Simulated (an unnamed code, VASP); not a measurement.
**HfO2: VASP beside the unnamed code**

```xyz
6
Lattice="4.8804 0.0000 0.0000 0.0000 4.8804 0.0000 0.0000 0.0000 3.1082" Properties=species:S:1:pos:R:3 pbc="T T T"
Hf    0.0000    0.0000    0.0000
Hf    2.4402    2.4402    1.5541
O     0.9568    3.9236    1.5541
O     1.4834    1.4834    0.0000
O     3.3970    3.3970    0.0000
O     3.9236    0.9568    1.5541
```

Change from the starting cell: strain along c alone, the other axes held, atoms relaxed: -4.0 %.

Alike in both runs: task relaxation of the atoms; functional PBE; k mesh 6 × 6 × 8; occupations gaussian, width 0.02 eV; no spin polarisation.

|  | VASP | unnamed code |
| --- | --- | --- |
| version | VASP 6.6.1 | unnamed code |
| potentials or method | VASP PAW PBE potentials, release 64 (Hf_pv, O) | scalar-relativistic, plane waves, PAW |
| plane-wave cutoff (eV) | 520 | 420 |
| valence electrons in the cell | 44 | 76 |

|  | VASP | unnamed code | unnamed code less VASP |
| --- | --- | --- | --- |
| gap on the k mesh at the Fermi level, each at its own relaxed structure (eV) | 3.84 | 3.87 | +0.031 |

VASP's potentials hold 44 valence electrons a cell and the unnamed code's 76, so a difference there can come from the potentials and not from the codes. The unnamed code's warnings: stress scf threshold loose.

Spin-orbit coupling is off throughout.

Time and hardware:

- unnamed code: 26 s of wall time on 1 thread of an AMD EPYC 7R43 (Zen 3), started by `dft run input.yaml --threads 1 --pin off --max-ram 2560MiB --backend cpu --events-out ev --progress --plain --runs-dir out`.

Each time is that of a single run on a host shared with other jobs, which can slow it. The unnamed code's time covers its whole relaxation, of 3 steps. The unnamed code was a development build.
